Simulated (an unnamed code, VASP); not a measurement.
CdS5 in VASP and in the unnamed code

The input INCAR:

```
  PREC = Accurate
  ENCUT = 500
  EDIFF = 1E-6
  ISMEAR = 0
  SIGMA = 0.1
  LREAL = False
  LASPH = True
  NELM = 120
  ALGO = Normal
  ISIF = 2
  LWAVE = False
  LCHARG = False
  GGA = PE
  NBANDS = 54
  GGA_COMPAT = False
```

The input KPOINTS:

```
Automatic mesh
0
Gamma
  4 4 1
```

File POSCAR:

```
CdS5
1.0
    4.7150674309      0.0000000000      0.0000000000
   -0.0044179957      4.8506670713      0.0000000000
   -0.9883735203     -0.9260624687     16.5382884528
Cd S
2 10
Direct
    0.1411420801      0.9502272387      0.0078453916
    0.6401687463      0.4489867993      0.0033362412
    0.2316980718      0.7930515023      0.6824378373
    0.5366858990      0.5079363175      0.7284081664
    0.6937377135      0.2839128723      0.6355136828
    0.3891428501      0.9804961458      0.5893887188
    0.9393176778      0.0442954828      0.2659912899
    0.6555152156      0.7555383637      0.3122408845
    0.8535615127      0.5704512562      0.4051680160
    0.1380459169      0.2660030756      0.3585919497
    0.1547488013      0.4625434603      0.0734664525
    0.6262355150      0.9365574859      0.9376113695
```

Input for the unnamed code:

```yaml
crystal:
  lattice:
    - [4.7150674309, 0.0, 0.0]
    - [-0.0044179957, 4.8506670713, 0.0]
    - [-0.9883735203, -0.9260624687, 16.5382884528]
  atoms:
    - { symbol: Cd, position: [0.1411420801, 0.9502272387, 0.0078453916] }
    - { symbol: Cd, position: [0.6401687463, 0.4489867993, 0.0033362412] }
    - { symbol: S, position: [0.2316980718, 0.7930515023, 0.6824378373] }
    - { symbol: S, position: [0.536685899, 0.5079363175, 0.7284081664] }
    - { symbol: S, position: [0.6937377135, 0.2839128723, 0.6355136828] }
    - { symbol: S, position: [0.3891428501, 0.9804961458, 0.5893887188] }
    - { symbol: S, position: [0.9393176778, 0.0442954828, 0.2659912899] }
    - { symbol: S, position: [0.6555152156, 0.7555383637, 0.3122408845] }
    - { symbol: S, position: [0.8535615127, 0.5704512562, 0.405168016] }
    - { symbol: S, position: [0.1380459169, 0.2660030756, 0.3585919497] }
    - { symbol: S, position: [0.1547488013, 0.4625434603, 0.0734664525] }
    - { symbol: S, position: [0.626235515, 0.9365574859, 0.9376113695] }
basis:
  ecutwfc: 420
kpoints:
  mp_grid: { grid: [4, 4, 1] }
hamiltonian:
  xc: pbe
scf:
  occupations: { method: gaussian, width: 0.1 }
  lower_state_search: "off"
output:
  forces: true
  stress: true
  eigenvalues: true
```

Change from the starting cell: the structure that the rattled cell fell into.

Alike in both runs: task single point; functional PBE; k mesh 4 × 4 × 1; occupations gaussian, width 0.1 eV; no spin polarisation.

```csv
,VASP,unnamed code
version,VASP 6.6.1,unnamed code
potentials or method,"VASP PAW PBE potentials, release 64 (Cd, S)","scalar-relativistic, plane waves, PAW"
plane-wave cutoff (eV),500,420
valence electrons in the cell,84,100
```

The unnamed code gave:

| Property | Result |
| --- | --- |
| gap on the k mesh at the Fermi level (eV) | 0.96 |
| least direct gap on the mesh (eV) | 0.96 |
| pressure (GPa) | 0.0 |
| traceless stress, the component that is largest in VASP (GPa) | 0.02 |
| rms of the force components (eV/Å) | 0.006 |

Task: What did VASP give for the same quantities?

Result: gap on the k mesh at the Fermi level (eV): 0.96; least direct gap on the mesh (eV): 0.96; pressure (GPa): -0.2; traceless stress, the component that is largest in VASP (GPa): 0.10; rms of the force components (eV/Å): 0.064.

Atom by atom the forces differ by 0.062 eV/Å (rms over components). With one functional, cell and mesh, what is left measures potentials, basis and numerics. VASP's potentials hold 84 valence electrons a cell and the unnamed code's 100, so a difference there can come from the potentials and not from the codes.

How long it took:

|  | VASP | unnamed code |
| --- | --- | --- |
| wall time | not given | 2.8 s |
| run on | 1 core | 4 threads |
| processor | virtual AMD Turin | Intel Xeon 6975P-C (Granite Rapids) |
| launch command | `mpirun -np 1 vasp_std > vasp.out` | `dft run input.yaml --threads 4 --pin off --max-ram 10240MiB --backend cpu --events-out ev --progress --plain --runs-dir out` |

Each time is that of a single run on a host shared with other jobs, which can slow it. A run may also have computed things that aren't shown. The unnamed code was a development build. These times show the scale of the cost.
